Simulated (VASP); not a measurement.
# BiAs3P4 (Cmmm) in VASP: single point with r2SCAN+rVV10

Aim: the single point of BiAs3P4 with r2SCAN+rVV10.

Program: VASP 6.6.1. These are calculated values, not measurements. Logs are shortened: lines on timing, memory, paths and dates and some standing lists are left out, and cuts for length are marked.

### 1 The cell of the first run

Symmetry: Cmmm, No. 65, orthorhombic system. The conventional cell has a = 7.551 Å, b = 10.702 Å, c = 3.765 Å, α = 90.00°, β = 90.00°, γ = 90.00°. Bi (site symmetry mmm) has 6 P at 2.77 Å and 2 Bi at 3.77 Å and 10 As at 3.78 Å within 3.8 Å. Within 3.5 Å of As (site symmetry 2/m) lie 6 P at 2.67 to 2.68 Å. As (site symmetry mmm) has 6 P at 2.57 to 2.58 Å within 3.4 Å. Within 3.4 Å of P (site symmetry m2m) lie 5 As at 2.58 to 2.67 Å and 1 Bi at 2.77 Å. Within 4.1 Å of P (site symmetry 2mm) lie 4 As at 2.57 to 2.68 Å and 2 Bi at 2.77 Å and 12 P at 3.49 to 4.07 Å.

### 2 Single point, r2SCAN+rVV10

Input file POSCAR:

```
BiAs3P4
1.0
    3.7756424895     -5.3509582616      0.0000000000
    3.7756424895      5.3509582616      0.0000000000
    0.0000000000      0.0000000000      3.7654983097
Bi As P
1 3 4
Direct
    0.5000000000      0.5000000000      0.0000000000
    0.0000000000      0.5000000000      0.5000000000
    0.5000000000      0.0000000000      0.5000000000
    0.0000000000      0.0000000000      0.0000000000
    0.2409131290      0.7590868710      0.0000000000
    0.7692396268      0.7692396268      0.5000000000
    0.2307603732      0.2307603732      0.5000000000
    0.7590868710      0.2409131290      0.0000000000
```

Input file INCAR.step1:

```
SYSTEM = BiAs3P4
  PREC = Accurate
  ENCUT = 520
  ISMEAR = -1
  SIGMA = 0.03
  LREAL = .FALSE.
  LASPH = .TRUE.
  NELM = 100
  NBANDS = 35
  GGA = PE
  ALGO = Normal
  EDIFF = 1E-4
  LWAVE = .TRUE.
  LCHARG = .FALSE.
```

Input file INCAR.step2:

```
SYSTEM = BiAs3P4
  PREC = Accurate
  ENCUT = 520
  EDIFF = 1E-6
  ISMEAR = -1
  SIGMA = 0.03
  LREAL = .FALSE.
  LASPH = .TRUE.
  NELM = 100
  ALGO = Normal
  ISIF = 2
  LWAVE = .FALSE.
  LCHARG = .FALSE.
  METAGGA = R2SCAN
  LMIXTAU = .TRUE.
  LUSE_VDW = .TRUE.
  IVDW_NL = 2
  BPARAM = 11.95
  CPARAM = 0.0093
  NBANDS = 35
  ISTART = 1
```

Input file KPOINTS:

```
Automatic mesh
0
G
  4 4 6
  0 0 0
```

Potentials or basis: VASP PAW PBE potentials, release 64 (Bi_d, As, P).

Command:

```bash
> cat potpaw_PBE.64/Bi_d/POTCAR potpaw_PBE.64/As/POTCAR potpaw_PBE.64/P/POTCAR > POTCAR
> cp INCAR.step1 INCAR
> mpirun -np 1 vasp_std > vasp.out
> cp INCAR.step2 INCAR
> mpirun -np 1 vasp_std > vasp.out
```

OUTCAR:

```text
SYSTEM = BiAs3P4
   PREC = Accurate
   ENCUT = 520
   EDIFF = 1E-6
   ISMEAR = -1
   LREAL = .FALSE.
   LASPH = .TRUE.
   NELM = 100
   ISIF = 2
   METAGGA = R2SCAN
   IVDW_NL = 2
   BPARAM = 11.95
   ISTART = 1

 ion  position               nearest neighbor table
   1  0.500  0.500  0.000-   6 2.77   7 2.77   6 2.77   7 2.77   5 2.77   8 2.77
   2  0.000  0.500  0.500-   5 2.67   8 2.67   5 2.67   8 2.67   7 2.68   6 2.68
   3  0.500  0.000  0.500-   5 2.67   8 2.67   5 2.67   8 2.67   7 2.68   6 2.68
   4  0.000  0.000  0.000-   6 2.57   7 2.57   6 2.57   7 2.57   5 2.58   8 2.58
   5  0.241  0.759  0.000-   4 2.58   3 2.67   2 2.67   2 2.67   3 2.67   1 2.77
   6  0.769  0.769  0.500-   4 2.57   4 2.57   2 2.68   3 2.68   1 2.77   1 2.77
   7  0.231  0.231  0.500-   4 2.57   4 2.57   2 2.68   3 2.68   1 2.77   1 2.77
   8  0.759  0.241  0.000-   4 2.58   3 2.67   2 2.67   2 2.67   3 2.67   1 2.77

  LATTYP: Found a base centered orthorhombic cell.
 ALAT       =     7.5512849790
 B/A-ratio  =     1.4172311803
 C/A-ratio  =     0.4986566287

  Lattice vectors:

 A1 = (   3.7756424895,  -5.3509582616,   0.0000000000)
 A2 = (   3.7756424895,   5.3509582616,   0.0000000000)
 A3 = (   0.0000000000,   0.0000000000,   3.7654983097)

Analysis of symmetry for initial positions (statically):
=====================================================================
 Subroutine PRICEL returns:
 Original cell was already a primitive cell.

 Routine SETGRP: Setting up the symmetry group for a
 base centered orthorhombic supercell.

 Subroutine GETGRP returns: Found  8 space group operations
 (whereof  8 operations were pure point group operations)
 out of a pool of  8 trial point group operations.

The static configuration has the point symmetry D_2h.

Analysis of symmetry for dynamics (positions and initial velocities):
=====================================================================
 Subroutine PRICEL returns:
 Original cell was already a primitive cell.

 Routine SETGRP: Setting up the symmetry group for a
 base centered orthorhombic supercell.

 Subroutine GETGRP returns: Found  8 space group operations
 (whereof  8 operations were pure point group operations)
 out of a pool of  8 trial point group operations.

The dynamic configuration has the point symmetry D_2h.

 Subroutine INISYM returns: Found  8 space group operations
 (whereof  8 operations are pure point group operations),
 and found     1 'primitive' translations

----------------------------------------------------------------------------------------

                                     Primitive cell

  volume of cell :     152.1510

  direct lattice vectors                    reciprocal lattice vectors
     3.775642490 -5.350958262  0.000000000     0.132427792 -0.093441207  0.000000000
     3.775642490  5.350958262  0.000000000     0.132427792  0.093441207  0.000000000
     0.000000000  0.000000000  3.765498310     0.000000000  0.000000000  0.265569101

  length of vectors
     6.548910637  6.548910637  3.765498310     0.162075228  0.162075228  0.265569101

  position of ions in fractional coordinates (direct lattice)
     0.500000000  0.500000000  0.000000000
     0.000000000  0.500000000  0.500000000
     0.500000000  0.000000000  0.500000000
     0.000000000  0.000000000  0.000000000
     0.240913129  0.759086871  0.000000000
     0.769239627  0.769239627  0.500000000
     0.230760373  0.230760373  0.500000000
     0.759086871  0.240913129  0.000000000

  ion indices of the primitive-cell ions
   primitive index   ion index
                 1           1
                 2           2
                 3           3
                 4           4
                 5           5
                 6           6
                 7           7
                 8           8

----------------------------------------------------------------------------------------

 KPOINTS: Automatic mesh

Automatic generation of k-mesh.
 Grid dimensions read from file:
 generate k-points for:    4    4    6

 Generating k-lattice:

  Cartesian coordinates                     Fractional coordinates (reciprocal lattice)
     0.033106948 -0.023360302  0.000000000     0.250000000  0.000000000  0.000000000
     0.033106948  0.023360302  0.000000000     0.000000000  0.250000000  0.000000000
     0.000000000  0.000000000  0.044261517     0.000000000  0.000000000  0.166666667

  Length of vectors
     0.040518807  0.040518807  0.044261517

  Shift w.r.t. Gamma in fractional coordinates (k-lattice)
     0.000000000  0.000000000  0.000000000

 Subroutine IBZKPT returns following result:
 ===========================================

 Found     28 irreducible k-points:

 Following reciprocal coordinates:
            Coordinates               Weight
  0.000000  0.000000  0.000000      1.000000
  0.250000  0.000000  0.000000      4.000000
  0.500000  0.000000  0.000000      2.000000
  0.250000  0.250000  0.000000      2.000000
  0.500000  0.250000  0.000000      4.000000
 -0.250000  0.250000  0.000000      2.000000
[... 16 lines left out ...]
  0.250000  0.000000  0.500000      4.000000
  0.500000  0.000000  0.500000      2.000000
 [... further k-points ...]
   k-points           NKPTS =     28   k-points in BZ     NKDIM =     28   number of bands    NBANDS=     35
   number of dos      NEDOS =    301   number of ions     NIONS =      8
   total plane-waves  NPLWV =  70000
   dimension x,y,z NGX =    50 NGY =   50 NGZ =   28
   dimension x,y,z NGXF=   100 NGYF=  100 NGZF=   56
   ions per type =               1   3   4
   NGX,Y,Z   is equivalent  to a cutoff of  12.69, 12.69, 12.36 a.u.
   NGXF,Y,Z  is equivalent  to a cutoff of  25.39, 25.39, 24.72 a.u.
 SYSTEM =  BiAs3P4
   PREC   = accura    normal or accurate (medium, high low for compatibility)
   ISTART =      1    job   : 0-new  1-cont  2-samecut
   ICHARG =      0    charge: 1-file 2-atom 10-const
   ISPIN  =      1    spin polarized calculation?
   LNONCOLLINEAR =      F non collinear calculations
   LSORBIT =      F    spin-orbit coupling
   LASPH  =      T    aspherical Exc in radial PAW
   ENCUT  =  520.0 eV  38.22 Ry    6.18 a.u.  12.18 12.18  7.00*2*pi/ulx,y,z
   NELM   =    100;   NELMIN=  2; NELMDL=  0     # of ELM steps
   EDIFF  = 0.1E-05   stopping-criterion for ELM
   LREAL  =      F    real-space projection
   EDIFFG = 0.1E-04   stopping-criterion for IOM
   NSW    =      0    number of steps for IOM
   IBRION =     -1    ionic relax: 0-MD 1-quasi-New 2-CG
   NFREE  =      0    steps in history (QN), initial steepest desc. (CG)
   ISIF   =      2    stress and relaxation
   ISYM   =      2    0-nonsym 1-usesym 2-fastsym
   POTIM  = 0.5000    time-step for ionic-motion
   TEBEG  =    0.0;   TEEND  =   0.0 temperature during run
   PSTRESS=    0.0 pullay stress
   NELECT =      50.0000    total number of electrons
   NUPDOWN=      -1.0000    fix difference up-down
   EMIN   =  10.00;   EMAX   =-10.00  energy-range for DOS
   EFERMI =   0.00;   METHOD = LEGACY
   ISMEAR =    -1;   SIGMA  =   0.03  broadening in eV -4-tet -1-fermi 0-gaus
   EFERMI_NEDOS =   21; number of points for ismear=-14 and -15
   IALGO  =     38    algorithm
   IMIX   =      4    mixing-type and parameters
     AMIX     =   0.40;   BMIX     =  1.00
     AMIX_MAG =   1.60;   BMIX_MAG =  1.00
  volume/ion in A,a.u.               =      19.02       128.35
  Fermi-wavevector in a.u.,A,eV,Ry     =   1.129726  2.134873 17.364861  1.276281
  Thomas-Fermi vector in A             =   2.266421
   LORBIT       =      0    0 simple, 1 ext, 2 COOP (PROOUT), +10 PAW based schemes
   METAGGA = R2SCAN    functional components
   LHFCALC =     F    Hartree Fock is set to
   AEXX    =    0.0000 exact exchange contribution
   IVDW_NL    =     2    kernel type
   BPARAM     =11.9500
   IVDW    =     0    specifies the selected vdW correction
   LEPSILON=     F    determine dielectric tensor
   LRPA    =     F    only Hartree local field effects (RPA)
 non-spin polarized calculation
  energy-cutoff  :      520.00
  volume of cell :      152.15
 maximum number of plane-waves:      4128
 NGX is ok and might be reduce to    50

 number of electron      49.9999996 magnetization

 Free energy of the ion-electron system (eV)
  ---------------------------------------------------
  ext. energy  EPLUGINS =         0.00000000
  ---------------------------------------------------
  free energy    TOTEN  =      -135.53695042 eV

  energy without entropy =     -135.53003052  energy(sigma->0) =     -135.53349047

 E-fermi :   7.4640     XC(G=0): -11.2390

 val. band max:        7.3808112414   @ k =  -0.2500   0.2500   0.5000
 cond. band min:       7.4874454401   @ k =  -0.2500   0.2500   0.3333
 fundamental gap:      0.1066341987
 Fermi energy:         7.4640354824

 k-point     1 :       0.0000    0.0000    0.0000
  band No.  band energies     occupation
      1     -16.4771      2.00000
      2     -16.4371      2.00000
      3     -16.4282      2.00000
      4     -16.3952      2.00000
      5     -16.3855      2.00000
      6      -8.4444      2.00000
[... 27 lines left out ...]
     34      11.9845      0.00000
     35      11.9897      0.00000

 k-point     2 :       0.2500    0.0000    0.0000
  band No.  band energies     occupation
      1     -16.4771      2.00000
      2     -16.4371      2.00000
      3     -16.4282      2.00000
      4     -16.3951      2.00000
      5     -16.3855      2.00000
      6      -8.2126      2.00000
[... 27 lines left out ...]
     34      10.8568      0.00000
     35      11.3107      0.00000

 k-point     3 :       0.5000    0.0000    0.0000
  band No.  band energies     occupation
      1     -16.4770      2.00000
      2     -16.4371      2.00000
      3     -16.4281      2.00000
      4     -16.3950      2.00000
      5     -16.3855      2.00000
      6      -7.6310      2.00000
[... 27 lines left out ...]
     34      11.5594      0.00000
     35      11.6682      0.00000

 k-point     4 :       0.2500    0.2500    0.0000
  band No.  band energies     occupation
      1     -16.4770      2.00000
      2     -16.4371      2.00000
      3     -16.4281      2.00000
      4     -16.3950      2.00000
      5     -16.3855      2.00000
      6      -7.8293      2.00000
[... 27 lines left out ...]
     34      11.3747      0.00000
     35      12.0350      0.00000

 k-point     5 :       0.5000    0.2500    0.0000
  band No.  band energies     occupation
      1     -16.4770      2.00000
      2     -16.4371      2.00000
      3     -16.4283      2.00000
      4     -16.3949      2.00000
      5     -16.3855      2.00000
      6      -7.6384      2.00000
[... 638 lines left out ...]
 k-point    22 :       0.0000    0.0000    0.5000
  band No.  band energies     occupation
      1     -16.4871      2.00000
      2     -16.4428      2.00000
      3     -16.4092      2.00000
      4     -16.3916      2.00000
      5     -16.3727      2.00000
      6      -6.0898      2.00000
[... 27 lines left out ...]
     34      13.6640      0.00000
     35      13.7231      0.00000

 k-point    23 :       0.2500    0.0000    0.5000
  band No.  band energies     occupation
      1     -16.4872      2.00000
      2     -16.4428      2.00000
      3     -16.4092      2.00000
      4     -16.3915      2.00000
      5     -16.3726      2.00000
      6      -5.9054      2.00000
[... 27 lines left out ...]
     34      12.9212      0.00000
     35      12.9843      0.00000

 k-point    24 :       0.5000    0.0000    0.5000
  band No.  band energies     occupation
      1     -16.4872      2.00000
      2     -16.4428      2.00000
      3     -16.4093      2.00000
      4     -16.3915      2.00000
      5     -16.3726      2.00000
      6      -5.5305      2.00000
[... 27 lines left out ...]
     34      11.9833      0.00000
     35      12.7507      0.00000

 [... further k-points ...]

------------------------ aborting loop because EDIFF is reached ----------------------------------------

  FORCE on cell =-STRESS in cart. coord.  units (eV):
  Direction    XX          YY          ZZ          XY          YZ          ZX
  --------------------------------------------------------------------------------------
  -------------------------------------------------------------------------------------
  Total        0.1202410      0.1199480      0.1090908      0.0000000      0.0000000      0.0000000
  in kB        1.2661592      1.2630740      1.1487453      0.0000000      0.0000000      0.0000000
  external PRESSURE =       1.2259928 kB  Pullay stress =       0.0000000 kB

 VOLUME and BASIS-vectors are now :
 -----------------------------------------------------------------------------
  energy-cutoff  :      520.00
  volume of cell :      152.15
      direct lattice vectors                 reciprocal lattice vectors
     3.775642490 -5.350958262  0.000000000     0.132427792 -0.093441207  0.000000000
     3.775642490  5.350958262  0.000000000     0.132427792  0.093441207  0.000000000
     0.000000000  0.000000000  3.765498310     0.000000000  0.000000000  0.265569101

 POSITION                                       TOTAL-FORCE (eV/Angst)
 -----------------------------------------------------------------------------------
      3.77564      0.00000      0.00000        -0.000000      0.000000     -0.000000
      1.88782      2.67548      1.88275         0.000000      0.000000     -0.000000
      1.88782     -2.67548      1.88275         0.000000      0.000000     -0.000000
      0.00000      0.00000      0.00000         0.000000      0.000000     -0.000000
      3.77564      2.77273      0.00000         0.000000      0.004912      0.000000
      5.80875      0.00000      1.88275         0.008224      0.000000     -0.000000
      1.74254      0.00000      1.88275        -0.008224      0.000000     -0.000000
      3.77564     -2.77273      0.00000         0.000000     -0.004912     -0.000000
 -----------------------------------------------------------------------------------
    total drift:                               -0.000000     -0.000000     -0.000000

  FREE ENERGIE OF THE ION-ELECTRON SYSTEM (eV)
  ---------------------------------------------------
  free  energy   TOTEN  =      -135.5369504167 eV

  energy  without entropy=     -135.5300305234  energy(sigma->0) =     -135.53349047
```

Run time: 5.7 min. Hardware: 1 thread of Intel Xeon Platinum 8488C (Sapphire Rapids), shared host; peak memory 0.62 GiB.

Results:

```yaml
Free_energy: -135.5370 eV
Pressure: 0.1 GPa
Largest_force: 0.008 eV/Å
Band_gap_on_the_k_mesh: zero (bands 25 and 26 overlap by 0.64 eV)
```

Forces on the atoms (eV/Å):
```
Bi   0.000  0.000  0.000
As   0.000  0.000  0.000
As   0.000  0.000  0.000
As   0.000  0.000  0.000
P    0.000  0.005  0.000
P    0.008  0.000  0.000
P   -0.008  0.000  0.000
P    0.000 -0.005  0.000
```

Levels at points of the mesh, in eV from the Fermi level:
| k point | band 21 | band 22 | band 23 | band 24 | band 25 | band 26 | band 27 | band 28 | band 29 | band 30 |
| --- | --- | --- | --- | --- | --- | --- | --- | --- | --- | --- |
| (0.00, 0.00, 0.00) | -1.23 | -1.14 | -1.12 | -0.91 | -0.77 | -0.47 | -0.19 | 0.46 | 0.66 | 0.72 |
| (0.50, 0.00, 0.00) | -2.24 | -1.84 | -1.83 | -0.68 | -0.18 | 1.55 | 1.59 | 1.71 | 1.76 | 2.41 |
| (0.50, 0.50, 0.00) | -2.61 | -2.05 | -1.72 | -1.08 | -1.04 | 0.40 | 0.90 | 1.96 | 2.31 | 3.06 |
| (0.00, 0.00, 0.50) | -1.87 | -1.10 | -1.08 | -0.17 | 0.09 | 0.11 | 0.59 | 0.81 | 0.90 | 2.20 |
| (0.50, 0.00, 0.50) | -3.43 | -3.40 | -3.14 | -2.90 | -2.87 | 2.99 | 3.17 | 3.35 | 3.47 | 3.87 |
| (0.50, 0.50, 0.50) | -1.16 | -1.16 | -1.15 | -0.93 | -0.82 | -0.55 | -0.43 | 0.26 | 0.66 | 0.72 |

Caveat: the PAW data sets were made with another functional, which shifts forces and pressure a little; spin-orbit coupling is left out, which moves the levels of the heavy elements.

The gap in the log of VASP goes by the Fermi energy; the results here count the filled bands.